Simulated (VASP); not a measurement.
# P in VASP: relaxation of cell and atoms with PBEsol

Aim: the relaxation of cell and atoms of P with PBEsol.

All numbers are computed with VASP 6.6.1; they aren't measurements. Logs are shortened: lines on timing, memory, paths and dates and some standing lists are left out, and cuts for length are marked.

## (1) The cell of the first run

The cell holds a slab with vacuum, 10 atoms: a = 5.635 Å, b = 19.632 Å, c = 6.326 Å, α = 90.00°, β = 104.66°, γ = 90.00°.

## (2) Relaxation of cell and atoms, PBEsol

The input, INCAR:

```
SYSTEM = P
PREC = Accurate
ENCUT = 500
EDIFF = 1E-7
ISMEAR = 0
SIGMA = 0.02
LREAL = .False.
LASPH = .True.
NELM = 120
ALGO = Normal
ISIF = 3
LWAVE = .False.
LCHARG = .False.
GGA = PS
IBRION = 2
NSW = 100
EDIFFG = -0.01
GGA_COMPAT = .False.
NELMIN = 4
KPAR = 4
```

The input, KPOINTS:

```
Automatic mesh
0
Gamma
  6 2 6
  0 0 0
```

The input, POSCAR:

```
P
1.0
    5.6351172265      0.0000000000      0.0000000000
    0.0000000000     19.6324366611      0.0000000000
   -1.6004025234      0.0000000000      6.1198546024
P
10
Direct
    0.1457963700      0.4126057200      0.6895901400
    0.1722993100      0.4429734400      0.3613995500
    0.1722993100      0.5570265600      0.3613995500
    0.1457963700      0.5873942800      0.6895901400
    0.2271261700      0.5000000000      0.9127918800
    0.5428653400      0.5868854100      0.3304599700
    0.7565435300      0.5579960200      0.6585844400
    0.7565435300      0.4420039800      0.6585844400
    0.5428653400      0.4131145900      0.3304599700
    0.6084892700      0.5000000000      0.1251267000
```

Potentials or basis: VASP PAW PBE potentials, release 64 (P).

On the command line:

```console
$ cat potpaw_PBE.64/P/POTCAR > POTCAR
$ mpirun -np 4 vasp_std > vasp.out
```

OUTCAR:

```text
SYSTEM = P
   PREC = Accurate
   ENCUT = 500
   EDIFF = 1E-7
   ISMEAR = 0
   LREAL = .False.
   LASPH = .True.
   NELM = 120
   ISIF = 3
   GGA = PS
   IBRION = 2
   NSW = 100
   EDIFFG = -0.01
   NELMIN = 4

 ion  position               nearest neighbor table
   1  0.146  0.413  0.690-   5 2.20   2 2.20   8 2.23
   2  0.172  0.443  0.361-   1 2.20   9 2.22   3 2.24
   3  0.172  0.557  0.361-   4 2.20   6 2.22   2 2.24
   4  0.146  0.587  0.690-   5 2.20   3 2.20   7 2.23
   5  0.227  0.500  0.913-   1 2.20   4 2.20  10 2.23   8 2.96   7 2.96
   6  0.543  0.587  0.330-   7 2.19   3 2.22  10 2.23
   7  0.757  0.558  0.659-   6 2.19   4 2.23   8 2.28   5 2.96
   8  0.757  0.442  0.659-   9 2.19   1 2.23   7 2.28   5 2.96
   9  0.543  0.413  0.330-   8 2.19   2 2.22  10 2.23
  10  0.608  0.500  0.125-   5 2.23   6 2.23   9 2.23

  LATTYP: Found a simple monoclinic cell.
 ALAT       =     5.6351172265
 B/A-ratio  =     3.4839446762
 C/A-ratio  =     1.1225418285
 COS(beta)  =    -0.2530018749

  Lattice vectors:

 A1 = (   5.6351172265,   0.0000000000,   0.0000000000)
 A2 = (   0.0000000000,  19.6324366611,   0.0000000000)
 A3 = (  -1.6004025234,   0.0000000000,   6.1198546024)

Analysis of symmetry for initial positions (statically):
=====================================================================
 Subroutine PRICEL returns:
 Original cell was already a primitive cell.

 Routine SETGRP: Setting up the symmetry group for a
 simple monoclinic supercell.

 Subroutine GETGRP returns: Found  2 space group operations
 (whereof  2 operations were pure point group operations)
 out of a pool of  4 trial point group operations.

The static configuration has the point symmetry C_1h.

Analysis of symmetry for dynamics (positions and initial velocities):
=====================================================================
 Subroutine PRICEL returns:
 Original cell was already a primitive cell.

 Routine SETGRP: Setting up the symmetry group for a
 simple monoclinic supercell.

 Subroutine GETGRP returns: Found  2 space group operations
 (whereof  2 operations were pure point group operations)
 out of a pool of  4 trial point group operations.

The dynamic configuration has the point symmetry C_1h.

 Subroutine INISYM returns: Found  2 space group operations
[... 130 lines left out ...]
   IALGO  =     38    algorithm
   IMIX   =      4    mixing-type and parameters
     AMIX     =   0.40;   BMIX     =  1.00
     AMIX_MAG =   1.60;   BMIX_MAG =  1.00
  volume/ion in A,a.u.               =      67.70       456.89
  Fermi-wavevector in a.u.,A,eV,Ry     =   0.686845  1.297949  6.418631  0.471756
  Thomas-Fermi vector in A             =   1.767190
   LORBIT       =      0    0 simple, 1 ext, 2 COOP (PROOUT), +10 PAW based schemes
   GGA     = PS    functional components
   LHFCALC =     F    Hartree Fock is set to
   AEXX    =    0.0000 exact exchange contribution
   IVDW    =     0    specifies the selected vdW correction
   LEPSILON=     F    determine dielectric tensor
   LRPA    =     F    only Hartree local field effects (RPA)
 conjugate gradient relaxation of ions
 non-spin polarized calculation
 Gauss-broadening in eV      SIGMA  =   0.02
  energy-cutoff  :      500.00
  volume of cell :      677.05
 maximum number of plane-waves:     17241
 NGX is ok and might be reduce to    42

--------------------------------------- Ionic step        1  -------------------------------------------

 number of electron      49.9999995 magnetization

 Free energy of the ion-electron system (eV)
  ---------------------------------------------------
  ext. energy  EPLUGINS =         0.00000000
  ---------------------------------------------------
  free energy    TOTEN  =       -56.87289936 eV

  energy without entropy =      -56.87289936  energy(sigma->0) =      -56.87289936

------------------------ aborting loop because EDIFF is reached ----------------------------------------

  FORCE on cell =-STRESS in cart. coord.  units (eV):
  Direction    XX          YY          ZZ          XY          YZ          ZX
  --------------------------------------------------------------------------------------
  -------------------------------------------------------------------------------------
  Total       -1.1964981      0.3419312     -0.4468035      0.0000000      0.0000000      0.0379200
  in kB       -2.8314203      0.8091537     -1.0573259      0.0000000      0.0000000      0.0897348
  external PRESSURE =      -1.0265308 kB  Pullay stress =       0.0000000 kB
[... 113 lines left out ...]
  FREE ENERGIE OF THE ION-ELECTRON SYSTEM (eV)
  ---------------------------------------------------
  free  energy   TOTEN  =       -56.9126071636 eV

  energy  without entropy=      -56.9126071636  energy(sigma->0) =      -56.91260716

[... ionic steps 4 to 20 ...]

--------------------------------------- Ionic step       21  -------------------------------------------

 number of electron      49.9999999 magnetization

------------------------ aborting loop because EDIFF is reached ----------------------------------------
[... 83 lines left out ...]
--------------------------------------- Ionic step       23  -------------------------------------------

 number of electron      49.9999999 magnetization

 Free energy of the ion-electron system (eV)
  ---------------------------------------------------
  ext. energy  EPLUGINS =         0.00000000
  ---------------------------------------------------
  free energy    TOTEN  =       -56.96008185 eV

  energy without entropy =      -56.96008185  energy(sigma->0) =      -56.96008185

 E-fermi :  -1.7351     XC(G=0):  -3.4988

 val. band max:       -1.8348678179   @ k =   0.1667   0.0000   0.0000
 cond. band min:      -0.7997581731   @ k =   0.5000   0.5000   0.5000
 fundamental gap:      1.0351096448
 Fermi energy:        -1.7351141992

 k-point     1 :       0.0000    0.0000    0.0000
  band No.  band energies     occupation
      1     -17.0393      2.00000
      2     -14.8840      2.00000
      3     -14.3453      2.00000
      4     -13.6098      2.00000
      5     -13.4549      2.00000
      6     -12.3590      2.00000
[... 805 lines left out ...]
     30       0.4834      0.00000
     31       0.9218      0.00000

 [... further k-points ...]

------------------------ aborting loop because EDIFF is reached ----------------------------------------

  FORCE on cell =-STRESS in cart. coord.  units (eV):
  Direction    XX          YY          ZZ          XY          YZ          ZX
  --------------------------------------------------------------------------------------
  -------------------------------------------------------------------------------------
  Total       -0.0319978     -0.0492442      0.0015642      0.0000000      0.0000000     -0.0365649
  in kB       -0.0800135     -0.1231399      0.0039113      0.0000000      0.0000000     -0.0914341
  external PRESSURE =      -0.0664140 kB  Pullay stress =       0.0000000 kB
[... 25 lines left out ...]
  FREE ENERGIE OF THE ION-ELECTRON SYSTEM (eV)
  ---------------------------------------------------
  free  energy   TOTEN  =       -56.9600818536 eV

  energy  without entropy=      -56.9600818536  energy(sigma->0) =      -56.96008185

 reached required accuracy - stopping structural energy minimisation
```

OSZICAR:

```text
N       E                     dE             d eps       ncg     rms          rms(c)
DAV:   1     0.360616346138E+03    0.36062E+03   -0.15945E+04  2480   0.113E+03
DAV:   2    -0.523812868298E+01   -0.36585E+03   -0.35621E+03  3685   0.213E+02
DAV:   3    -0.556951229579E+02   -0.50457E+02   -0.50142E+02  2929   0.855E+01
[... 340 lines left out ...]
DAV:   7    -0.569600808363E+02   -0.22015E-06   -0.18966E-08  1870   0.739E-04    0.394E-04
DAV:   8    -0.569600811857E+02   -0.34936E-06   -0.14149E-08  1856   0.533E-04    0.148E-04
DAV:   9    -0.569600815342E+02   -0.34854E-06   -0.13418E-08  1905   0.397E-04    0.109E-04
DAV:  10    -0.569600817861E+02   -0.25187E-06   -0.12859E-08  1863   0.325E-04    0.798E-05
DAV:  11    -0.569600818536E+02   -0.67469E-07   -0.40191E-09  1779   0.212E-04
  23 F= -.56960082E+02 E0= -.56960082E+02  d E =-.639384E-04
```

Run time: 1.8 h. Hardware: 4 MPI ranks of Intel Xeon Platinum 8488C (Sapphire Rapids), shared host; peak memory 1 GiB.

What came out:

- Free energy: -56.9601 eV
- Relaxed cell: a = 5.446 Å, b = 19.616 Å, c = 6.152 Å, α = 90.00°, β = 102.85°, γ = 90.00°
- Space group after relaxing (to 0.1 Å): Pm (No. 6)
- Energy gained by relaxing: 8.7 meV/atom
- Ionic steps: 23
- Largest force after relaxing: 0.010 eV/Å
- Band gap on the k mesh: 1.04 eV (least direct gap 1.42 eV)

Forces in eV/Å, atoms in the order of the input:
```
P   -0.004 -0.005  0.008
P    0.002  0.008  0.001
P    0.002 -0.008  0.001
P   -0.004  0.005  0.008
P    0.009  0.000 -0.001
P    0.003  0.000 -0.004
P   -0.003 -0.003 -0.005
P   -0.003  0.003 -0.005
P    0.003  0.000 -0.004
P   -0.007  0.000  0.002
```

Step by step:
| step | energy change (eV) | largest force (eV/Å) | pressure (GPa) | volume (Å³) |
| --- | --- | --- | --- | --- |
| 1 | 0.0000 | 0.3115 | -0.10 | 677.05 |
| 2 | -0.0244 | 0.1959 | -0.12 | 672.80 |
| 3 | -0.0397 | 0.2316 | -0.15 | 665.80 |
| 4 | -0.0552 | 0.2090 | 0.03 | 657.07 |
| 5 | -0.0581 | 0.2401 | 0.17 | 651.17 |
| 6 | -0.0702 | 0.1634 | 0.03 | 649.75 |
| 7 | -0.0719 | 0.1387 | -0.04 | 648.94 |
| 8 | -0.0770 | 0.1085 | -0.01 | 646.95 |
| 9 | -0.0811 | 0.1180 | 0.05 | 642.88 |
| 10 | -0.0845 | 0.0860 | 0.01 | 642.71 |
| 11 | -0.0851 | 0.0856 | -0.02 | 642.60 |
| 12 | -0.0862 | 0.0337 | 0.00 | 641.82 |
| 13 | -0.0863 | 0.0554 | 0.01 | 641.44 |
| 14 | -0.0866 | 0.0377 | 0.00 | 641.50 |
| 15 | -0.0867 | 0.0427 | -0.01 | 641.60 |
| 16 | -0.0869 | 0.0382 | 0.00 | 641.15 |
| 17 | -0.0869 | 0.0370 | 0.01 | 640.88 |
| 18 | -0.0870 | 0.0144 | -0.01 | 641.17 |
| 19 | -0.0870 | 0.0152 | -0.01 | 641.18 |
| 20 | -0.0871 | 0.0138 | 0.00 | 640.80 |
| 21 | -0.0871 | 0.0143 | 0.00 | 640.71 |
| 22 | -0.0872 | 0.0104 | 0.00 | 640.72 |
| 23 | -0.0872 | 0.0098 | -0.01 | 640.72 |

Final structure:
```xyz
10
Lattice="5.4453 0.0000 0.0809 0.0000 19.6156 0.0000 -1.4576 0.0000 5.9769" Properties=species:S:1:pos:R:3 pbc="T T T"
P    -0.2169    8.0812    4.1642
P     0.3808    8.6865    2.1234
P     0.3808   10.9291    2.1234
P    -0.2169   11.5344    4.1642
P    -0.0958    9.8078    5.5280
P     2.5280   11.5175    1.9910
P     3.0821   10.9447    4.0443
P     3.0821    8.6709    4.0443
P     2.5280    8.0981    1.9910
P     3.2534    9.8078    0.7450
```

Levels at points of the mesh, in eV from the valence-band top:
| k point | band 23 | band 24 | band 25 | band 26 | band 27 | band 28 |
| --- | --- | --- | --- | --- | --- | --- |
| (0.00, 0.00, 0.00) | -0.82 | -0.56 | -0.04 | 1.89 | 2.21 | 2.25 |
| (0.50, 0.00, 0.00) | -1.38 | -1.21 | -0.48 | 1.45 | 2.07 | 2.23 |
| (0.00, 0.50, 0.00) | -0.82 | -0.56 | -0.04 | 1.89 | 2.21 | 2.25 |
| (0.50, 0.50, 0.00) | -1.38 | -1.21 | -0.48 | 1.45 | 2.07 | 2.23 |
| (0.00, 0.00, 0.50) | -1.25 | -0.92 | -0.74 | 1.21 | 1.34 | 2.23 |
| (0.50, 0.00, 0.50) | -1.33 | -1.07 | -1.01 | 1.04 | 1.29 | 1.64 |
| (0.00, 0.50, 0.50) | -1.25 | -0.92 | -0.74 | 1.21 | 1.34 | 2.23 |
| (0.50, 0.50, 0.50) | -1.33 | -1.07 | -1.01 | 1.04 | 1.29 | 1.64 |

Caveat: there is no dipole correction, which matters where the two faces differ; the relaxation moved the vacuum too, so the length across it says nothing of the material; the PAW data sets were made with another functional, which shifts forces and pressure a little.
